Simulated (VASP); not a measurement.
# Ti2P3 (R-3m) in VASP: further runs, part 2 of 2

VASP 6.6.1.

## 3. Single point, PBE

This run uses another cell than the first one, of 16.38 Å³/atom.

INCAR reads:

```
PREC = Accurate ; ENCUT = 520
EDIFF = 1E-6 ; ISMEAR = 0
SIGMA = 0.1 ; LREAL = F
LASPH = T ; NELM = 60
ALGO = Normal ; ISIF = 2
LWAVE = F ; LCHARG = T
GGA = PE ; LELF = T
LVHAR = T ; NBANDS = 28
```

KPOINTS reads:

```
Automatic mesh
0
Gamma
  6 6 6
```

POSCAR reads:

```
Ti2P3
1.0
    1.7213582133      0.9938266278      7.9793684872
   -1.7213582133      0.9938266278      7.9793684872
    0.0000000000     -1.9876532556      7.9793684872
Ti P
2 3
Direct
    0.4000000000      0.4000000000      0.4000000000
    0.6000000000      0.6000000000      0.6000000000
    0.0000000000      0.0000000000      0.0000000000
    0.2095000000      0.2095000000      0.2095000000
    0.7905000000      0.7905000000      0.7905000000
```

Potentials or basis: VASP PAW PBE potentials, release 64 (Ti_sv, P).

On the command line:

```
cat potpaw_PBE.64/Ti_sv/POTCAR potpaw_PBE.64/P/POTCAR > POTCAR
mpirun -np 1 vasp_std > vasp.out
```

OUTCAR:

```text
PREC = Accurate
   ENCUT = 520
   EDIFF = 1E-6
   ISMEAR = 0
   LREAL = F
   LASPH = T
   NELM = 60
   ISIF = 2
   GGA = PE

 ion  position               nearest neighbor table
   1  0.400  0.400  0.400-   5 2.41   5 2.41   5 2.41   3 2.55   3 2.55   3 2.55
   2  0.600  0.600  0.600-   4 2.41   4 2.41   4 2.41   3 2.55   3 2.55   3 2.55
   3  0.000  0.000  0.000-   2 2.55   1 2.55   2 2.55   2 2.55   1 2.55   1 2.55
   4  0.209  0.209  0.209-   2 2.41   2 2.41   2 2.41   5 2.86   5 2.86   5 2.86
   5  0.791  0.791  0.791-   1 2.41   1 2.41   1 2.41   4 2.86   4 2.86   4 2.86

  LATTYP: Found a trigonal (rhomboedric) cell.
 ALAT       =     8.2232041759
 COS(alpha) =     0.9123624232

  Lattice vectors:

 A1 = (   1.7213582133,   0.9938266278,   7.9793684872)
 A2 = (  -1.7213582133,   0.9938266278,   7.9793684872)
 A3 = (   0.0000000000,  -1.9876532556,   7.9793684872)

Analysis of symmetry for initial positions (statically):
=====================================================================
 Subroutine PRICEL returns:
 Original cell was already a primitive cell.

 Routine SETGRP: Setting up the symmetry group for a
 trigonal (rhombohedral) supercell.

 Subroutine GETGRP returns: Found 12 space group operations
 (whereof 12 operations were pure point group operations)
 out of a pool of 12 trial point group operations.

The static configuration has the point symmetry D_3d.

Analysis of symmetry for dynamics (positions and initial velocities):
=====================================================================
 Subroutine PRICEL returns:
 Original cell was already a primitive cell.

 Routine SETGRP: Setting up the symmetry group for a
 trigonal (rhombohedral) supercell.

 Subroutine GETGRP returns: Found 12 space group operations
 (whereof 12 operations were pure point group operations)
 out of a pool of 12 trial point group operations.

The dynamic configuration has the point symmetry D_3d.

 Subroutine INISYM returns: Found 12 space group operations
[... 118 lines left out ...]
   ISMEAR =     0;   SIGMA  =   0.10  broadening in eV -4-tet -1-fermi 0-gaus
   EFERMI_NEDOS =   21; number of points for ismear=-14 and -15
   IALGO  =     38    algorithm
   IMIX   =      4    mixing-type and parameters
     AMIX     =   0.40;   BMIX     =  1.00
     AMIX_MAG =   1.60;   BMIX_MAG =  1.00
  volume/ion in A,a.u.               =      16.38       110.54
  Fermi-wavevector in a.u.,A,eV,Ry     =   1.278387  2.415802 22.235652  1.634274
  Thomas-Fermi vector in A             =   2.410933
   LORBIT       =      0    0 simple, 1 ext, 2 COOP (PROOUT), +10 PAW based schemes
   GGA     = PE    functional components
   LHFCALC =     F    Hartree Fock is set to
   AEXX    =    0.0000 exact exchange contribution
   IVDW    =     0    specifies the selected vdW correction
   LEPSILON=     F    determine dielectric tensor
   LRPA    =     F    only Hartree local field effects (RPA)
 non-spin polarized calculation
 Gauss-broadening in eV      SIGMA  =   0.10
  energy-cutoff  :      520.00
  volume of cell :       81.90
 maximum number of plane-waves:      2230
 NGX is ok and might be reduce to    64

 number of electron      39.0000004 magnetization

 Free energy of the ion-electron system (eV)
  ---------------------------------------------------
  ext. energy  EPLUGINS =         0.00000000
  ---------------------------------------------------
  free energy    TOTEN  =       -34.66709727 eV

  energy without entropy =      -34.65430082  energy(sigma->0) =      -34.66069904

 E-fermi :   7.6734     XC(G=0): -11.1144

 val. band max:        7.6720246395   @ k =   0.5000   0.0000   0.0000
 cond. band min:       7.7463349995   @ k =   0.5000   0.1667   0.1667
 fundamental gap:      0.0743103600
 Fermi energy:         7.6733604224

 k-point     1 :       0.0000    0.0000    0.0000
  band No.  band energies     occupation
      1     -49.0516      2.00000
      2     -49.0490      2.00000
      3     -25.3591      2.00000
      4     -25.3203      2.00000
      5     -25.2775      2.00000
      6     -25.2775      2.00000
[... 733 lines left out ...]
     27      11.1544      0.00000
     28      11.2711      0.00000

 [... further k-points ...]
[... 5 lines left out ...]
  --------------------------------------------------------------------------------------
  -------------------------------------------------------------------------------------
  Total        0.2680638      0.2680638      2.6519984      0.0000000      0.0000000      0.0000000
  in kB        5.2438109      5.2438109     51.8778766      0.0000000      0.0000000      0.0000000
  external PRESSURE =      20.7884994 kB  Pullay stress =       0.0000000 kB

 VOLUME and BASIS-vectors are now :
 -----------------------------------------------------------------------------
  energy-cutoff  :      520.00
  volume of cell :       81.90
      direct lattice vectors                 reciprocal lattice vectors
     1.721358213  0.993826628  7.979368487     0.290468304  0.167701953  0.041774400
    -1.721358213  0.993826628  7.979368487    -0.290468304  0.167701953  0.041774400
     0.000000000 -1.987653256  7.979368487     0.000000000 -0.335403906  0.041774400

 POSITION                                       TOTAL-FORCE (eV/Angst)
 -----------------------------------------------------------------------------------
      0.00000      0.00000      9.57524         0.000000     -0.000000     -1.946527
      0.00000      0.00000     14.36286         0.000000     -0.000000      1.946527
      0.00000      0.00000      0.00000         0.000000     -0.000000     -0.000000
      0.00000      0.00000      5.01503         0.000000      0.000000     -0.723936
      0.00000      0.00000     18.92307         0.000000     -0.000000      0.723936
 -----------------------------------------------------------------------------------
    total drift:                               -0.000000     -0.000000     -0.000000

  FREE ENERGIE OF THE ION-ELECTRON SYSTEM (eV)
  ---------------------------------------------------
  free  energy   TOTEN  =       -34.6670972671 eV

  energy  without entropy=      -34.6543008214  energy(sigma->0) =      -34.66069904
```

OSZICAR:

```text
N       E                     dE             d eps       ncg     rms          rms(c)
DAV:   1     0.411703190314E+03    0.41170E+03   -0.18563E+04  1792   0.146E+03
DAV:   2     0.125694132728E+02   -0.39913E+03   -0.38881E+03  1804   0.440E+02
DAV:   3    -0.352057340635E+02   -0.47775E+02   -0.46516E+02  2960   0.128E+02
DAV:   4    -0.397075643758E+02   -0.45018E+01   -0.44745E+01  2592   0.346E+01
DAV:   5    -0.399336178201E+02   -0.22605E+00   -0.22600E+00  2640   0.671E+00    0.182E+01
DAV:   6    -0.359642760279E+02    0.39693E+01   -0.46343E+01  2400   0.477E+01    0.955E+00
DAV:   7    -0.348542079792E+02    0.11101E+01   -0.16473E+01  2444   0.268E+01    0.580E+00
DAV:   8    -0.346475862620E+02    0.20662E+00   -0.12766E+00  2320   0.791E+00    0.199E+00
DAV:   9    -0.346749961551E+02   -0.27410E-01   -0.19182E-01  2632   0.226E+00    0.102E+00
DAV:  10    -0.346667185252E+02    0.82776E-02   -0.69620E-02  2472   0.194E+00    0.283E-01
DAV:  11    -0.346671379859E+02   -0.41946E-03   -0.32892E-03  2212   0.448E-01    0.109E-01
DAV:  12    -0.346670912922E+02    0.46694E-04   -0.27200E-04  2480   0.101E-01    0.383E-02
DAV:  13    -0.346671003991E+02   -0.91070E-05   -0.10794E-04  2384   0.687E-02    0.168E-02
DAV:  14    -0.346670968989E+02    0.35002E-05   -0.15544E-05  2288   0.291E-02    0.541E-03
DAV:  15    -0.346670972671E+02   -0.36815E-06   -0.10797E-06  1308   0.728E-03
   1 F= -.34667097E+02 E0= -.34660699E+02  d E =-.127964E-01
```

stdout:

```text
POSCAR found type information on POSCAR TiP
 POSCAR found :  2 types and       5 ions
 scaLAPACK will be used
 LDA part: xc-table for (Slater+PW92), standard interpolation
 POSCAR, INCAR and KPOINTS ok, starting setup
 FFT: planning ... GRIDC
 FFT: planning ... GRID_SOFT
 FFT: planning ... GRID
 WAVECAR not read
 entering main loop
```

It took 5.1 min on 1 thread of Intel Xeon 6975P-C (Granite Rapids), shared host; peak memory 0.54 GiB.

Results:

- Free energy: -34.6671 eV
- Pressure: 2.1 GPa
- Largest force: 1.947 eV/Å
- Band gap on the k mesh: zero (an odd number of electrons rules out a gap without spin polarisation)

Forces on the atoms (eV/Å):
```
Ti   0.000  0.000 -1.947
Ti   0.000  0.000  1.947
P    0.000  0.000  0.000
P    0.000  0.000 -0.724
P    0.000  0.000  0.724
```

Stress tensor (GPa, compression positive):
```
0.52 0.00 0.00
0.00 0.52 0.00
0.00 0.00 5.19
```

Caveat: an odd number of electrons without spin polarisation forces a metal; a magnetic or distorted state may lie lower.

The gap in the log of VASP goes by the Fermi energy; the results here count the filled bands.